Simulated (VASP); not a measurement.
**Ta6AsN8 (a cell with a defect): single point with PBE**

The system is Ta6AsN8 (a cell with a defect).

```
CELL_PARAMETERS angstrom
0.00000 4.41573 4.41573
4.41573 0.00000 4.41573
4.41573 4.41573 0.00000
ATOMIC_POSITIONS crystal
As 0.24287 0.25616 0.49327
N 0.99829 0.99223 0.00978
N 0.99829 0.99223 0.48527
N 0.00335 0.49571 0.99327
N 0.94370 0.55529 0.49329
N 0.49108 0.00794 0.99327
N 0.55025 0.94884 0.49325
N 0.50681 0.50076 0.97674
N 0.50681 0.50076 0.50126
Ta 0.26944 0.76440 0.22586
Ta 0.23476 0.72915 0.76083
Ta 0.76988 0.26429 0.22569
Ta 0.73464 0.22958 0.76067
Ta 0.74404 0.75500 0.22924
Ta 0.74406 0.75498 0.75730
```

| Quantity | Value |
| --- | --- |
| Program | VASP 6.6.1 |
| Task | single point |
| Functional | PBE |
| Potentials or basis | VASP PAW PBE potentials, release 64 (As, N, Ta_pv) |
| Cutoff | 520 eV |
| k mesh | 4 × 4 × 4 |
| Occupations | methfessel-paxton, width 0.1 eV |
| Spin | no spin polarisation |
| Dipole correction | no |
| Further INCAR settings | ALGO = Normal; EDIFF = 1e-06; NBANDS = 68 |

```json
{
 "Pressure": "6.8 GPa",
 "Largest force": "0.057 eV/Å",
 "Band gap on the k mesh": "zero (an odd number of electrons rules out a gap without spin polarisation)"
}
```

Forces in eV/Å, atoms in the order of the input:
```
As  -0.025  0.025  0.000
N   -0.014 -0.011  0.034
N    0.012  0.014  0.034
N   -0.036  0.036  0.000
N    0.013 -0.013  0.000
N    0.041 -0.041  0.000
N    0.012 -0.012 -0.001
N    0.012  0.014 -0.034
N   -0.014 -0.011 -0.034
Ta  -0.002  0.002  0.011
Ta   0.002 -0.002 -0.011
Ta   0.002 -0.001  0.012
Ta  -0.002  0.002 -0.011
Ta  -0.036 -0.037  0.000
Ta   0.036  0.036  0.000
```

Stress tensor (GPa, compression positive):
```
 8.85 -5.07  0.00
-5.07  8.85  0.00
 0.00  0.00  2.66
```

Levels at points of the mesh, in eV from the Fermi level:
```csv
k point,band 52,band 53,band 54,band 55,band 56,band 57,band 58,band 59
"(0.00, 0.00, 0.00)",-2.63,-2.34,-1.93,-0.33,-0.23,0.11,1.07,1.36
"(0.50, 0.00, 0.00)",-1.20,-0.95,-0.78,-0.69,-0.14,0.03,0.06,0.39
"(0.00, 0.50, 0.00)",-1.20,-0.95,-0.79,-0.69,-0.14,0.03,0.06,0.39
"(0.00, 0.00, 0.50)",-1.40,-1.18,-0.86,-0.74,-0.61,-0.17,0.46,0.66
"(0.50, 0.50, 0.50)",-1.40,-1.18,-0.86,-0.74,-0.61,-0.17,0.46,0.66
"(0.50, 0.50, 0.00)",-2.63,-0.24,0.12,0.14,0.57,0.61,0.84,0.92
"(0.00, 0.50, 0.50)",-1.61,-0.36,-0.14,-0.10,0.19,0.66,1.08,1.15
"(0.50, 0.00, 0.50)",-1.61,-0.36,-0.14,-0.10,0.19,0.66,1.08,1.15
```

Wall time 10 min on 1 thread of Oxide Virtual Turin-like Processor, on a shared host, peak memory 0.49 GiB.

Caveat: spin-orbit coupling is left out, which moves the levels of the heavy elements; an odd number of electrons without spin polarisation forces a metal; a magnetic or distorted state may lie lower.
